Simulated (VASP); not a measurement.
GaP: single point with r2SCAN

Crystal: GaP.

```
Ga P
1.0
     0.00000    2.78112    2.78112
     2.78112    0.00000    2.78112
     2.78112    2.78112    0.00000
Ga P
1 1
Direct
  0.00000 0.00000 0.00000
  0.25000 0.25000 0.25000
```

```yaml
Program: VASP 6.6.1
Task: single point
Functional: r2SCAN
Potentials_or_basis: VASP PAW PBE potentials, release 64 (Ga_d, P)
Cutoff: 550 eV
k_mesh: 6 × 6 × 6
Occupations: fermi-dirac, width 0.1 eV
Spin: no spin polarisation
```

```json
{"Pressure": "-4.7 GPa", "Band gap on the k mesh": "1.81 eV"}
```

Levels at points of the mesh, in eV from the valence-band top:
| k point | band 5 | band 6 | band 7 | band 8 | band 9 | band 10 | band 11 | band 12 | band 13 | band 14 |
| --- | --- | --- | --- | --- | --- | --- | --- | --- | --- | --- |
| (0.00, 0.00, 0.00) | -14.81 | -12.57 | 0.00 | 0.00 | 0.00 | 1.81 | 4.20 | 4.20 | 4.20 | 9.16 |
| (0.50, 0.00, 0.00) | -14.81 | -10.60 | -6.50 | -1.08 | -1.08 | 1.84 | 5.07 | 5.07 | 8.68 | 11.18 |
| (0.50, 0.50, 0.00) | -14.80 | -9.75 | -6.67 | -2.59 | -2.59 | 2.03 | 2.14 | 10.87 | 10.87 | 11.43 |

Wall time 43 s on 1 thread of Intel Xeon 8481C (shared host), peak memory 0.17 GiB.

Caveat: the cell stands under tension; the PAW data sets were made with another functional, which shifts forces and pressure a little. A k mesh can miss the band edges.
